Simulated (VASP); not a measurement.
Runs of VASP 6.6.1 on Ir. The structure is that of space group Fm-3m (No. 225), or close to it. The cells are those of the table. 

| task | level | potentials or basis | cell | cutoff (eV) | gap on the mesh (eV) | pressure (GPa) |
| --- | --- | --- | --- | --- | --- | --- |
| single point | r2SCAN | VASP PAW PBE potentials, release 64 (Ir) | a = 2.725 Å, angles 60.0°, 1 atom | 550 | none | -0.4 |
| electric field gradients | LDA | VASP PAW LDA potentials, release 64 (Ir) | a = 2.725 Å, angles 60.0°, 1 atom | 400 | none | -10.2 |
| electric field gradients | r2SCAN | VASP PAW PBE potentials, release 64 (Ir) | a = 2.688 Å, angles 60.0°, 1 atom | 440 | none | (a) |
| single point | LDA | VASP PAW LDA potentials, release 64 (Ir) | a = 2.725 Å, angles 60.0°, 1 atom | 500 | none | -10.4 |

Alike in all rows: no spin polarisation; k mesh 18 × 18 × 18; smearing fermi-dirac 0.03 eV.

Estimate the missing entries.

(a) 16.6.

Caveats: spin-orbit coupling is left out, which moves the levels of the heavy elements; the PAW data sets were made with another functional, which shifts forces and pressure a little (at least some runs); the cell stands under tension (at least some runs); the cell stands under pressure (at least some runs).

A k mesh can miss the band edges, and the runs leave out spin-orbit coupling on Ir.

A gap of «none» marks levels without a gap at the run's occupations.

Time and hardware: 4 timed runs behind this needed 7.8 s to 2.4 min of wall time each, on one MPI rank of Intel Xeon (Emerald Rapids) or Intel Xeon 8481C. For example: LDA single point, 22 s; r2SCAN single point, 81 s. Launch command: `mpirun -np 1 vasp_std > vasp.out`. Each time covers all that its run computed. The hosts were shared with other jobs.
